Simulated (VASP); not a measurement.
# HfS2N2 in VASP: further runs

HfS2N2 is run at these levels: PBE+D3(BJ); tasks: single point.

Program: VASP 6.6.1. These are calculated values, not measurements. Logs are shortened: lines on timing, memory, paths and dates and some standing lists are left out, and cuts for length are marked.

## Step 1: The cell of the first run

The cell holds a slab with vacuum, 5 atoms: a = 3.513 Å, b = 3.513 Å, c = 21.640 Å, α = 90.00°, β = 90.00°, γ = 120.00°.

## Step 2: Single point, PBE+D3(BJ)

Input file INCAR:

```
SYSTEM = HfS2N2
ALGO = Normal
DIPOL = 0.5 0.5 0.350
EDIFF = 1E-6
ENCUT = 520
GGA = PE
GGA_COMPAT = .FALSE.
IDIPOL = 3
ISIF = 2
ISMEAR = 0
IVDW = 12
LASPH = .TRUE.
LCHARG = .FALSE.
LDIPOL = .TRUE.
LREAL = .FALSE.
LWAVE = .FALSE.
NBANDS = 24
NELM = 120
NELMDL = -8
PREC = Accurate
SIGMA = 0.05
```

Input file KPOINTS:

```
k-points
0
G
  9 9 1
  0 0 0
```

Input file POSCAR:

```
HfS2N2
1.0
    3.5128933307      0.0000000000      0.0000000000
   -1.7564466654      3.0422548652      0.0000000000
    0.0000000000      0.0000000000     21.6400026297
Hf S N
1 2 2
Direct
    0.0000000000      0.0000000000      0.2573937448
    0.3333333333      0.6666666667      0.3299446286
    0.3333333333      0.6666666667      0.1848428611
    0.3333333333      0.8333333333      0.4639557028
    0.3333333333      0.8333333333      0.5147874896
```

Potentials or basis: VASP PAW PBE potentials, release 64 (Hf_pv, S, N).

The run is started by

```sh
cat potpaw_PBE.64/Hf_pv/POTCAR potpaw_PBE.64/S/POTCAR potpaw_PBE.64/N/POTCAR > POTCAR
mpirun -np 1 vasp_std > vasp.out
```

OUTCAR:

```text
SYSTEM = HfS2N2
   EDIFF = 1E-6
   ENCUT = 520
   GGA = PE
   ISIF = 2
   ISMEAR = 0
   IVDW = 12
   LASPH = .TRUE.
   LREAL = .FALSE.
   NELM = 120
   NELMDL = -8
   PREC = Accurate
 IVDW          = 12

 ion  position               nearest neighbor table
   1  0.000  0.000  0.257-   3 2.56   3 2.56   3 2.56   2 2.56   2 2.56   2 2.56
   2  0.333  0.667  0.330-   1 2.56   1 2.56   1 2.56
   3  0.333  0.667  0.185-   1 2.56   1 2.56   1 2.56
   4  0.333  0.833  0.464-   5 1.10
   5  0.333  0.833  0.515-   4 1.10

  LATTYP: Found a hexagonal cell.
 ALAT       =     3.5128933307
 C/A-ratio  =     6.1601650243

  Lattice vectors:

 A1 = (   3.5128933307,   0.0000000000,   0.0000000000)
 A2 = (  -1.7564466654,   3.0422548652,   0.0000000000)
 A3 = (   0.0000000000,   0.0000000000,  21.6400026297)

Analysis of symmetry for initial positions (statically):
=====================================================================
 Subroutine PRICEL returns:
 Original cell was already a primitive cell.

 Routine SETGRP: Setting up the symmetry group for a
 hexagonal supercell.

 Subroutine GETGRP returns: Found  1 space group operations
 (whereof  1 operations were pure point group operations)
 out of a pool of 24 trial point group operations.

The static configuration has the point symmetry C_1 .

Analysis of symmetry for dynamics (positions and initial velocities):
=====================================================================
 Subroutine PRICEL returns:
 Original cell was already a primitive cell.

 Routine SETGRP: Setting up the symmetry group for a
 hexagonal supercell.

 Subroutine GETGRP returns: Found  1 space group operations
 (whereof  1 operations were pure point group operations)
 out of a pool of 24 trial point group operations.

The dynamic configuration has the point symmetry C_1 .

 Subroutine INISYM returns: Found  1 space group operations
 (whereof  1 operations are pure point group operations),
 and found     1 'primitive' translations

----------------------------------------------------------------------------------------

                                     Primitive cell

  volume of cell :     231.2692

  direct lattice vectors                    reciprocal lattice vectors
     3.512893331  0.000000000  0.000000000     0.284665632  0.164351779  0.000000000
    -1.756446665  3.042254865  0.000000000     0.000000000  0.328703558  0.000000000
     0.000000000  0.000000000 21.640002630     0.000000000  0.000000000  0.046210715

  length of vectors
     3.512893331  3.512893331 21.640002630     0.328703558  0.328703558  0.046210715

  position of ions in fractional coordinates (direct lattice)
     0.000000000  0.000000000  0.257393745
     0.333333333  0.666666667  0.329944629
     0.333333333  0.666666667  0.184842861
     0.333333333  0.833333333  0.463955703
     0.333333333  0.833333333  0.514787490

  ion indices of the primitive-cell ions
   primitive index   ion index
                 1           1
                 2           2
                 3           3
                 4           4
                 5           5

----------------------------------------------------------------------------------------

 KPOINTS: k-points

Automatic generation of k-mesh.
 Grid dimensions read from file:
 generate k-points for:    9    9    1

 Generating k-lattice:

  Cartesian coordinates                     Fractional coordinates (reciprocal lattice)
     0.031629515  0.018261309  0.000000000     0.111111111  0.000000000  0.000000000
     0.000000000  0.036522618  0.000000000     0.000000000  0.111111111  0.000000000
     0.000000000  0.000000000  0.046210715     0.000000000  0.000000000  1.000000000

  Length of vectors
     0.036522618  0.036522618  0.046210715

  Shift w.r.t. Gamma in fractional coordinates (k-lattice)
     0.000000000  0.000000000  0.000000000

 Subroutine IBZKPT returns following result:
 ===========================================

 Found     41 irreducible k-points:

 Following reciprocal coordinates:
            Coordinates               Weight
  0.000000  0.000000  0.000000      1.000000
  0.111111 -0.000000  0.000000      2.000000
  0.000000  0.111111  0.000000      2.000000
 -0.111111  0.111111  0.000000      2.000000
  0.222222  0.000000  0.000000      2.000000
  0.000000  0.222222  0.000000      2.000000
[... 16 lines left out ...]
  0.333333  0.111111  0.000000      2.000000
 -0.111111  0.444444  0.000000      2.000000
 [... further k-points ...]
   k-points           NKPTS =     41   k-points in BZ     NKDIM =     41   number of bands    NBANDS=     24
   number of dos      NEDOS =    301   number of ions     NIONS =      5
   total plane-waves  NPLWV = 127008
   dimension x,y,z NGX =    28 NGY =   28 NGZ =  162
   dimension x,y,z NGXF=    56 NGYF=   56 NGZF=  324
   ions per type =               1   2   2
   NGX,Y,Z   is equivalent  to a cutoff of  13.25, 13.25, 12.45 a.u.
   NGXF,Y,Z  is equivalent  to a cutoff of  26.50, 26.50, 24.89 a.u.
 SYSTEM =  HfS2N2
   PREC   = accura    normal or accurate (medium, high low for compatibility)
   ISTART =      0    job   : 0-new  1-cont  2-samecut
   ICHARG =      2    charge: 1-file 2-atom 10-const
   ISPIN  =      1    spin polarized calculation?
   LNONCOLLINEAR =      F non collinear calculations
   LSORBIT =      F    spin-orbit coupling
   LASPH  =      T    aspherical Exc in radial PAW
   ENCUT  =  520.0 eV  38.22 Ry    6.18 a.u.   6.53  6.53 40.24*2*pi/ulx,y,z
   NELM   =    120;   NELMIN=  2; NELMDL= -8     # of ELM steps
   EDIFF  = 0.1E-05   stopping-criterion for ELM
   LREAL  =      F    real-space projection
   EDIFFG = 0.1E-04   stopping-criterion for IOM
   NSW    =      0    number of steps for IOM
   IBRION =     -1    ionic relax: 0-MD 1-quasi-New 2-CG
   NFREE  =      0    steps in history (QN), initial steepest desc. (CG)
   ISIF   =      2    stress and relaxation
   ISYM   =      2    0-nonsym 1-usesym 2-fastsym
   POTIM  = 0.5000    time-step for ionic-motion
   TEBEG  =    0.0;   TEEND  =   0.0 temperature during run
   PSTRESS=    0.0 pullay stress
   NELECT =      32.0000    total number of electrons
   NUPDOWN=      -1.0000    fix difference up-down
   EMIN   =  10.00;   EMAX   =-10.00  energy-range for DOS
   EFERMI =   0.00;   METHOD = LEGACY
   ISMEAR =     0;   SIGMA  =   0.05  broadening in eV -4-tet -1-fermi 0-gaus
   EFERMI_NEDOS =   21; number of points for ismear=-14 and -15
   IALGO  =     38    algorithm
   IMIX   =      4    mixing-type and parameters
     AMIX     =   0.40;   BMIX     =  1.00
     AMIX_MAG =   1.60;   BMIX_MAG =  1.00
  volume/ion in A,a.u.               =      46.25       312.14
  Fermi-wavevector in a.u.,A,eV,Ry     =   0.846744  1.600114  9.755046  0.716976
  Thomas-Fermi vector in A             =   1.962140
   LORBIT       =      0    0 simple, 1 ext, 2 COOP (PROOUT), +10 PAW based schemes
   GGA     = PE    functional components
   LHFCALC =     F    Hartree Fock is set to
   AEXX    =    0.0000 exact exchange contribution
   IVDW    =    12    specifies the selected vdW correction
   LEPSILON=     F    determine dielectric tensor
   LRPA    =     F    only Hartree local field effects (RPA)
 non-spin polarized calculation
 Gauss-broadening in eV      SIGMA  =   0.05
  energy-cutoff  :      520.00
  volume of cell :      231.27
 maximum number of plane-waves:      6321
 NGX is ok and might be reduce to    28
   NGX = 13   NGY = 13   NGZ = 81

 dipolmoment           0.000000      0.000000      0.006564 electrons x Angstroem

 number of electron      32.0000000 magnetization

 dipolmoment           0.000000      0.000000     -0.017041 electrons x Angstroem

 Free energy of the ion-electron system (eV)
  ---------------------------------------------------
  ext. energy  EPLUGINS =         0.00000000
  ---------------------------------------------------
  free energy    TOTEN  =       -38.73788660 eV

  energy without entropy =      -38.73788660  energy(sigma->0) =      -38.73788660

 E-fermi :  -2.7950     XC(G=0):  -4.3696

 val. band max:       -3.1234592027   @ k =  -0.2222   0.1111   0.0000
 cond. band min:      -2.1051964356   @ k =   0.0000   0.4444   0.0000
 fundamental gap:      1.0182627670
 Fermi energy:        -2.7950189909

 k-point     1 :       0.0000    0.0000    0.0000
  band No.  band energies     occupation
      1     -33.3260      2.00000
      2     -33.3060      2.00000
      3     -33.3009      2.00000
      4     -25.5083      2.00000
      5     -15.7960      2.00000
      6     -14.3936      2.00000
[... 16 lines left out ...]
     23       1.6348      0.00000
     24       1.6391      0.00000

 k-point     2 :       0.1111   -0.0000    0.0000
  band No.  band energies     occupation
      1     -33.3345      2.00000
      2     -33.3200      2.00000
      3     -33.3101      2.00000
      4     -25.4982      2.00000
      5     -15.6576      2.00000
      6     -14.3596      2.00000
[... 16 lines left out ...]
     23       1.6098      0.00000
     24       2.3228      0.00000

 k-point     3 :       0.0000    0.1111    0.0000
  band No.  band energies     occupation
      1     -33.3321      2.00000
      2     -33.3200      2.00000
      3     -33.3125      2.00000
      4     -25.4982      2.00000
      5     -15.6576      2.00000
      6     -14.3595      2.00000
[... 16 lines left out ...]
     23       1.6213      0.00000
     24       2.3212      0.00000
[... 514 lines left out ...]
 k-point    23 :       0.3333    0.1111    0.0000
  band No.  band energies     occupation
      1     -33.5243      2.00000
      2     -33.3730      2.00000
      3     -33.2784      2.00000
      4     -25.4286      2.00000
      5     -14.5917      2.00000
      6     -14.0950      2.00000
[... 16 lines left out ...]
     23       3.0710      0.00000
     24       4.0976      0.00000

 k-point    24 :      -0.1111    0.4444    0.0000
  band No.  band energies     occupation
      1     -33.5231      2.00000
      2     -33.3743      2.00000
      3     -33.2784      2.00000
      4     -25.4286      2.00000
      5     -14.5915      2.00000
      6     -14.0945      2.00000
[... 16 lines left out ...]
     23       3.0673      0.00000
     24       4.0976      0.00000

 [... further k-points ...]

------------------------ aborting loop because EDIFF is reached ----------------------------------------

 vacuum level on the upper side and lower side of the slab       (xc-potential included)        -0.306        -0.024

 Edisp (eV)   -0.89132

 E8    (eV) :    -0.3749

  FORCE on cell =-STRESS in cart. coord.  units (eV):
  Direction    XX          YY          ZZ          XY          YZ          ZX
  --------------------------------------------------------------------------------------
  -------------------------------------------------------------------------------------
  Total      -0.27320    -0.26666     3.33569    -0.04177     0.23570    -0.13207
  in kB      -1.89265    -1.84738    23.10884    -0.28936     1.63290    -0.91496
  external pressure =        6.46 kB  Pullay stress =        0.00 kB

 VOLUME and BASIS-vectors are now :
 -----------------------------------------------------------------------------
  energy-cutoff  :      520.00
  volume of cell :      231.27
      direct lattice vectors                 reciprocal lattice vectors
     3.512893331  0.000000000  0.000000000     0.284665632  0.164351779  0.000000000
    -1.756446665  3.042254865  0.000000000     0.000000000  0.328703558  0.000000000
     0.000000000  0.000000000 21.640002630     0.000000000  0.000000000  0.046210715

 POSITION                                       TOTAL-FORCE (eV/Angst)
 -----------------------------------------------------------------------------------
      0.00000      0.00000      5.57000         0.003734     -0.006961      0.003164
     -0.00000      2.02817      7.14000         0.068936     -0.118894     -0.438355
     -0.00000      2.02817      4.00000        -0.009808      0.015983      0.030685
     -0.29274      2.53521     10.04000        -0.085822      0.149432     -1.758835
     -0.29274      2.53521     11.14000         0.022960     -0.039561      2.163341
 -----------------------------------------------------------------------------------
    total drift:                                0.000055      0.000002      0.000377

  FREE ENERGIE OF THE ION-ELECTRON SYSTEM (eV)
  ---------------------------------------------------
  free  energy   TOTEN  =       -39.6292085273 eV

  energy  without entropy=      -39.6292085273  energy(sigma->0) =      -39.62920853

 vacuum level on the upper side and lower side of the slab         3.309         3.597
```

It took 4 min on 1 thread of Intel Xeon 6975P-C (Granite Rapids), shared host; peak memory 0.49 GiB.

What came out:

```
Free energy                : -39.6292 eV
Largest force              : 2.164 eV/Å
Band gap on the k mesh     : 1.02 eV (least direct gap 1.36 eV)
Dispersion energy per atom : -0.178 eV
```

Forces in eV/Å, atoms in the order of the input:
```
Hf   0.004 -0.007  0.003
S    0.069 -0.119 -0.438
S   -0.010  0.016  0.031
N   -0.086  0.149 -1.759
N    0.023 -0.040  2.163
```

Caveat: the standard files for N, O and F lose accuracy on very short bonds; spin-orbit coupling is left out, which moves the levels of the heavy elements.

## Step 3: Single point, PBE+D3(BJ)

Input file INCAR:

```
ALGO = Normal
DIPOL = 0.5 0.5 0.350
EDIFF = 1E-6
ENCUT = 520
GGA = PE
GGA_COMPAT = False
IDIPOL = 3
ISIF = 2
ISMEAR = 0
IVDW = 12
LASPH = True
LCHARG = True
LDIPOL = True
LELF = True
LREAL = False
LVACPOTAV = True
LVHAR = True
LWAVE = False
NBANDS = 24
NELM = 120
NELMDL = -8
PREC = Accurate
SIGMA = 0.05
```

Input file KPOINTS:

```
k-points
0
Gamma
  9 9 1
```

Edit POSCAR of step 2 so:

```diff
@@ -11,3 +11,3 @@
     0.3333333333      0.6666666667      0.1848428611
-    0.3333333333      0.8333333333      0.4639557028
-    0.3333333333      0.8333333333      0.5147874896
+    0.5000000000      1.3333333333      0.4639557028
+    0.5000000000      1.3333333333      0.5147874896
```

Potentials or basis: VASP PAW PBE potentials, release 64 (Hf_pv, S, N).

The run is started by

```sh
cat potpaw_PBE.64/Hf_pv/POTCAR potpaw_PBE.64/S/POTCAR potpaw_PBE.64/N/POTCAR > POTCAR
mpirun -np 1 vasp_std > vasp.out
```

It took 4.3 min on 1 thread of Intel Xeon 6975P-C (Granite Rapids), shared host; peak memory 0.49 GiB.

The run converged. Its results:

```
Free energy                : -39.7365 eV
Largest force              : 2.121 eV/Å
Band gap on the k mesh     : 1.06 eV (least direct gap 1.40 eV)
Dispersion energy per atom : -0.179 eV
```

Forces in eV/Å, atoms in the order of the input:
```
Hf  -0.003  0.002  0.030
S   -0.051  0.031 -0.149
S    0.007 -0.004  0.060
N    0.061 -0.038 -2.062
N   -0.015  0.010  2.121
```

Levels at points of the mesh, in eV from the valence-band top:
| k point | band 14 | band 15 | band 16 | band 17 | band 18 | band 19 |
| --- | --- | --- | --- | --- | --- | --- |
| (0.00, 0.00, 0.00) | -0.41 | -0.41 | -0.28 | 2.78 | 4.32 | 4.33 |

Caveat: the standard files for N, O and F lose accuracy on very short bonds; spin-orbit coupling is left out, which moves the levels of the heavy elements.

## Step 4: Single point, PBE+D3(BJ)

Input file INCAR:

```
SYSTEM = HfS2N2
  PREC = Accurate
  ENCUT = 520
  EDIFF = 1E-6
  ISMEAR = 0
  SIGMA = 0.05
  LREAL = .FALSE.
  LASPH = .TRUE.
  NELM = 120
  ALGO = Normal
  ISIF = 2
  LWAVE = .FALSE.
  LCHARG = .FALSE.
  LDIPOL = .TRUE.
  IDIPOL = 3
  DIPOL = 0.5 0.5 0.350
  GGA = PE
  IVDW = 12
  NBANDS = 24
  GGA_COMPAT = .FALSE.
  NELMDL = -8
```

Input file KPOINTS:

```
Automatic mesh
0
G
  9 9 1
  0 0 0
```

Edit POSCAR of step 3 so:

```diff
@@ -11,3 +11,3 @@
     0.3333333333      0.6666666667      0.1848428611
-    0.5000000000      1.3333333333      0.4639557028
-    0.5000000000      1.3333333333      0.5147874896
+    0.8333333333      1.0000000000      0.4639557028
+    0.8333333333      1.0000000000      0.5147874896
```

The run is started by

```sh
cat potpaw_PBE.64/Hf_pv/POTCAR potpaw_PBE.64/S/POTCAR potpaw_PBE.64/N/POTCAR > POTCAR
mpirun -np 1 vasp_std > vasp.out
```

Run time: 4.4 min. Hardware: 1 thread of Intel Xeon 6975P-C (Granite Rapids), shared host; peak memory 0.49 GiB.

Results (log left out):

```yaml
Free_energy: -39.7353 eV
Largest_force: 2.125 eV/Å
Band_gap_on_the_k_mesh: 1.06 eV (least direct gap 1.41 eV)
Dispersion_energy_per_atom: -0.179 eV
```

Forces on the atoms (eV/Å):
```
Hf  -0.002 -0.002  0.017
S   -0.050 -0.032 -0.151
S    0.007  0.005  0.069
N    0.060  0.038 -2.059
N   -0.016 -0.010  2.125
```

Levels at points of the mesh, in eV from the valence-band top:
| k point | band 14 | band 15 | band 16 | band 17 | band 18 | band 19 |
| --- | --- | --- | --- | --- | --- | --- |
| (0.00, 0.00, 0.00) | -0.40 | -0.40 | -0.27 | 2.78 | 4.33 | 4.34 |

Caveat: the standard files for N, O and F lose accuracy on very short bonds; spin-orbit coupling is left out, which moves the levels of the heavy elements.

## Step 5: The runs side by side

```tsv
cell	gap on the mesh (eV)	largest force (eV/Å)
as given, atomic positions A	1.02	2.16
as given, atomic positions B	1.06	2.12
as given, atomic positions C	1.06	2.12
```

Alike in all rows: task single point; level PBE+D3(BJ); potentials or basis VASP PAW PBE potentials, release 64 (Hf_pv, S, N); no spin polarisation; k mesh 9 × 9 × 1; cutoff (eV) 520; smearing gaussian 0.05 eV.

Caveats: the standard files for N, O and F lose accuracy on very short bonds; spin-orbit coupling is left out, which moves the levels of the heavy elements.

Absolute energies hang on the potentials; compare differences alone.
